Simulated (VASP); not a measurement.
Wanted: the native input for a VASP 6.6.1 run.

```
Task                   : relaxation of the atoms
Functional             : PBEsol
Dispersion             : D3(BJ)
Potentials or basis    : VASP PAW PBE potentials, release 64 (As)
Cutoff                 : 450 eV
k mesh                 : 10 × 10 × 8
Occupations            : gaussian, width 0.01 eV
Spin                   : no spin polarisation
Dipole correction      : no
Further INCAR settings : ALGO = Normal; EDIFF = 1e-07; IBRION = 2; EDIFFG = -0.002; NSW = 70
```

The structure of As lies in POSCAR:

```
As
1.0
    1.8250000000     -5.5000000000      0.0000000000
    1.8250000000      5.5000000000      0.0000000000
    0.0000000000      0.0000000000      4.4700000000
As
4
Direct
    0.1100000000      0.8900000000      0.0600000000
    0.6100000000      0.3900000000      0.4400000000
    0.8900000000      0.1100000000      0.9400000000
    0.3900000000      0.6100000000      0.5600000000
```

One way to write it, as run:

INCAR

```
ALGO = Normal
EDIFF = 1E-7
EDIFFG = -0.002
ENCUT = 450
GGA = PS
GGA_COMPAT = False
IBRION = 2
ISIF = 2
ISMEAR = 0
IVDW = 12
LASPH = True
LCHARG = False
LREAL = False
LWAVE = False
NELM = 120
NELMIN = 4
NSW = 70
PREC = Accurate
SIGMA = 0.01
```

KPOINTS

```
k-points
0
Gamma
  10 10 8
```

Potentials or basis: VASP PAW PBE potentials, release 64 (As).

The run is started by

```console
$ cat potpaw_PBE.64/As/POTCAR > POTCAR
$ mpirun -np 1 vasp_std > vasp.out
```

Results of the run:

- Energy gained by relaxing: 0.6 meV/atom
- Ionic steps: 6
- Pressure after relaxing: -2.7 GPa
- Band gap on the k mesh: zero (bands 10 and 11 overlap by 0.12 eV)
- Dispersion energy per atom: -0.351 eV

Caveat: the PAW data sets were made with another functional, which shifts forces and pressure a little.

Run time: 15 min on 1 thread of AMD EPYC 7R13, with other jobs on the host, peak memory 0.31 GiB.
